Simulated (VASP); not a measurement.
Here is a VASP 6.6.1 calculation.

File POSCAR:

```
Na3Ag5Cl8
1.0
   10.9999460000      0.0000000000      0.0000000000
    0.0000000000     10.9999460000      0.0000000000
    0.0000000000      0.0000000000     10.9999460000
Cl Ag Na
32 20 12
Direct
    0.2444040000      0.9964520000      0.0016840000
    0.2550110000      0.9941560000      0.5007370000
    0.2472640000      0.5066600000      0.0011490000
    0.2499860000      0.5012550000      0.5007180000
    0.7510500000      0.0005660000      0.0011030000
    0.7508880000      0.0021720000      0.5014560000
    0.7505540000      0.5009540000      0.9937680000
    0.7498250000      0.4984780000      0.5010130000
    0.9948560000      0.2510060000      0.9940840000
    0.0000310000      0.2491160000      0.5025650000
    0.9990710000      0.7510370000      0.9929170000
    0.0007480000      0.7492980000      0.5021910000
    0.5045020000      0.2527390000      0.9998650000
    0.5078540000      0.2458730000      0.5006350000
    0.5015510000      0.7453340000      0.9997970000
    0.4966650000      0.7527010000      0.5033990000
    0.0029860000      0.0001310000      0.2490850000
    0.0053040000      0.0009490000      0.7551010000
    0.0020870000      0.5002020000      0.2483900000
    0.0023430000      0.4992190000      0.7561340000
    0.4938670000      0.0000520000      0.2540810000
    0.4951350000      0.0006850000      0.7490880000
    0.4940770000      0.5002020000      0.2477220000
    0.4968090000      0.4994430000      0.7557170000
    0.2540490000      0.2498710000      0.2495690000
    0.2531300000      0.2503530000      0.7496860000
    0.2579820000      0.7493450000      0.2499750000
    0.2502980000      0.7493030000      0.7501620000
    0.7458890000      0.2509430000      0.2492480000
    0.7492710000      0.2564230000      0.7491480000
    0.7478670000      0.7506540000      0.2490190000
    0.7487620000      0.7475470000      0.7550980000
    0.9972020000      0.0006780000      0.0020910000
    0.9984880000      0.5014830000      0.0020430000
    0.5031640000      0.9991110000      0.5015600000
    0.4985930000      0.4992140000      0.0014630000
    0.2505530000      0.7514440000      0.9996660000
    0.2484280000      0.7474670000      0.5001770000
    0.7494950000      0.2511120000      0.9989820000
    0.7542050000      0.2505030000      0.4991360000
    0.7502150000      0.7503730000      0.0020840000
    0.2485400000      0.9994070000      0.2515720000
    0.2502120000      0.9994690000      0.7510620000
    0.2482300000      0.4997460000      0.2509460000
    0.2496800000      0.5002110000      0.7511890000
    0.7496560000      0.5021850000      0.7471810000
    0.0015270000      0.2504760000      0.7483310000
    0.9996490000      0.7497620000      0.7476900000
    0.4997910000      0.2502500000      0.2505100000
    0.5015200000      0.2503920000      0.7502120000
    0.5027190000      0.7501650000      0.2518750000
    0.4989020000      0.7497960000      0.7517700000
    0.0047390000      0.9989640000      0.5038760000
    0.0008950000      0.4993260000      0.5054190000
    0.4964590000      0.9976700000      0.0014350000
    0.4989140000      0.4994440000      0.5031040000
    0.2498610000      0.2529740000      0.9984850000
    0.2559500000      0.2469020000      0.5005530000
    0.7472500000      0.7502180000      0.5035330000
    0.7462770000      0.0016230000      0.2506910000
    0.7501150000      0.0034400000      0.7522130000
    0.7459650000      0.4999840000      0.2442910000
    0.9999760000      0.2503140000      0.2466390000
    0.0061230000      0.7500860000      0.2443880000
```

The input INCAR.step1:

```
ALGO = Normal
EDIFF = 1E-5
ENCUT = 520
GGA = PE
ISIF = 2
ISMEAR = -1
LASPH = True
LCHARG = False
LREAL = Auto
LUSENCCL = False
LWAVE = True
NBANDS = 302
NELM = 60
PREC = Accurate
SIGMA = 0.05
```

INCAR.step2

```
ALGO = Normal
EDIFF = 1E-6
ENCUT = 520
GGA = PE
HFSCREEN = 0.2079
ISIF = 2
ISMEAR = -1
ISTART = 1
LASPH = True
LCHARG = False
LHFCALC = True
LREAL = Auto
LUSENCCL = False
LWAVE = False
NBANDS = 302
NELM = 60
PREC = Accurate
PRECFOCK = Fast
SIGMA = 0.05
```

File KPOINTS:

```
k-points
0
Gamma
  1 1 1
```

Potentials or basis: VASP PAW PBE potentials, release 64 (Cl, Ag, Na_pv).

Command:

```console
$ cat potpaw_PBE.64/Cl/POTCAR potpaw_PBE.64/Ag/POTCAR potpaw_PBE.64/Na_pv/POTCAR > POTCAR
$ cp INCAR.step1 INCAR
$ mpirun -np 1 vasp_gam > vasp.out
$ cp INCAR.step2 INCAR
$ mpirun -np 1 vasp_gam > vasp.out
```

(1) Predict the band gap on the k mesh.

(2) Predict the largest force.

(3) Predict the pressure.

Results:

(1) 3.09 eV.

(2) 0.256 eV/Å.

(3) 2.9 GPa.

Caveat: the k points lie up to 0.57 Å⁻¹ apart; the PAW data sets were made with another functional, which shifts forces and pressure a little.

The HSE06 single point behind this (64 atoms in its input) took 14 min (wall time) on one NVIDIA H100 GPU, with one MPI rank of AMD EPYC 7R13 (Zen 3). The host and GPU were shared with other jobs.
